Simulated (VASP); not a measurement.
In4Se5 (an interface model): single point with PBEsol+D4

The system is In4Se5 (an interface model).

```
Se In
1.0
     3.97982    0.00000    0.00000
    -1.98991    3.44662    0.00000
     0.00000    0.00000   30.31000
Se In
5 4
Direct
  0.66667 0.33333 0.23852
  0.66667 0.33333 0.41446
  0.66667 0.33333 0.53485
  0.33333 0.66667 0.65930
  0.66667 0.33333 0.75793
  0.33333 0.66667 0.28095
  0.33333 0.66667 0.37202
  0.33333 0.66667 0.57665
  0.00000 0.00000 0.71398
```

```
Program             : VASP 6.6.1
Task                : single point
Functional          : PBEsol
Dispersion          : D4
Potentials or basis : VASP PAW PBE potentials, release 64 (Se, In_d)
Cutoff              : 400 eV
k mesh              : 12 × 12 × 1
Occupations         : gaussian, width 0.04 eV
Spin                : no spin polarisation
```

```json
{"Largest force": "0.020 eV/Å", "Band gap on the k mesh": "0.56 eV (least direct gap 0.62 eV)", "Dispersion energy per atom": "-0.167 eV"}
```

Forces in eV/Å, atoms in the order of the input:
```
Se   0.000  0.000 -0.020
Se   0.000  0.000  0.017
Se   0.000  0.000 -0.019
Se   0.000  0.000  0.001
Se   0.000  0.000  0.014
In   0.000  0.000  0.016
In   0.000  0.000 -0.019
In   0.000  0.000  0.008
In   0.000  0.000  0.002
```

Levels at points of the mesh, in eV from the valence-band top:
| k point | band 39 | band 40 | band 41 | band 42 | band 43 | band 44 |
| --- | --- | --- | --- | --- | --- | --- |
| (0.00, 0.00, 0.00) | -0.42 | -0.06 | -0.06 | 0.56 | 1.10 | 1.86 |
| (0.50, 0.00, 0.00) | -1.85 | -0.85 | -0.21 | 1.22 | 1.33 | 1.60 |

Wall time 11 min on 1 thread of Oxide Virtual Turin-like Processor, on a shared host, peak memory 0.47 GiB.

Caveat: the PAW data sets were made with another functional, which shifts forces and pressure a little; spin-orbit coupling is left out, which moves the levels of the heavy elements.
